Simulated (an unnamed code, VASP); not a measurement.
**HfNb3F: VASP beside the unnamed code**

The input INCAR:

```
  ALGO = Normal
  EDIFF = 1E-6
  ENCUT = 600
  GGA = PE
  GGA_COMPAT = F
  ISIF = 2
  ISMEAR = 0
  LASPH = T
  LCHARG = T
  LELF = T
  LREAL = F
  LVHAR = T
  LWAVE = F
  NBANDS = 36
  NELM = 120
  PREC = Accurate
  SIGMA = 0.1
```

Contents of KPOINTS:

```
k-points
0
Gamma
  6 6 4
```

The input POSCAR:

```
HfNb3F
1.0
    4.4115633600      0.0000000000      0.0000000000
   -2.2057816800      3.8205259400      0.0000000000
    0.0000000000      0.0000000000      4.8323867700
Hf Nb F
1 3 1
Direct
    0.3333333300      0.6666666700      0.0000000000
    0.4910319600      0.5089680400      0.5000000000
    0.4910319600      0.9820639100      0.5000000000
    0.0179360900      0.5089680400      0.5000000000
    0.6666666700      0.3333333300      0.5000000000
```

Input for the unnamed code:

```yaml
crystal:
  lattice:
    - [4.41156336, 0.0, 0.0]
    - [-2.20578168, 3.82052594, 0.0]
    - [0.0, 0.0, 4.83238677]
  atoms:
    - { symbol: Hf, position: [0.33333333, 0.66666667, 0.0] }
    - { symbol: Nb, position: [0.49103196, 0.50896804, 0.5] }
    - { symbol: Nb, position: [0.49103196, 0.98206391, 0.5] }
    - { symbol: Nb, position: [0.01793609, 0.50896804, 0.5] }
    - { symbol: F, position: [0.66666667, 0.33333333, 0.5] }
basis:
  ecutwfc: 420
kpoints:
  mp_grid: { grid: [6, 6, 4] }
hamiltonian:
  xc: pbe
scf:
  occupations: { method: gaussian, width: 0.1 }
  lower_state_search: "off"
output:
  forces: true
  stress: true
  eigenvalues: true
```

Alike in both runs: task single point; functional PBE; k mesh 6 × 6 × 4; occupations gaussian, width 0.1 eV; no spin polarisation.

```csv
,VASP,unnamed code
version,VASP 6.6.1,unnamed code
potentials or method,"VASP PAW PBE potentials, release 64 (Hf_pv, Nb_sv, F)","scalar-relativistic, plane waves, PAW"
plane-wave cutoff (eV),600,420
valence electrons in the cell,56,72
```

```csv
,VASP,unnamed code,unnamed code less VASP
gap on the k mesh at the Fermi level (eV),none,none,-
rms of the force components (eV/Å),24.175,25.316,+1.1408
```

Atom by atom the forces differ by 1.141 eV/Å (rms over components). A gap of «none» marks a metal or a gap that the smearing closes. The functional is the same, so the differences come from potentials, cutoffs and numerics. VASP's potentials hold 56 valence electrons a cell and the unnamed code's 72, so a difference there can come from the potentials and not from the codes.

Neither program's run includes spin-orbit coupling.

Time and hardware:

- unnamed code: 13 s of wall time on 1 thread of an Intel Xeon Platinum 8259CL (Skylake/Cascade Lake), started by `dft run input.yaml --threads 1 --pin off --max-ram 2560MiB --backend cpu --events-out ev --progress --plain --runs-dir out`.

Each run was timed once on a host shared with other jobs, which can slow it. A run may also have computed things that aren't shown. The unnamed code was a development build.
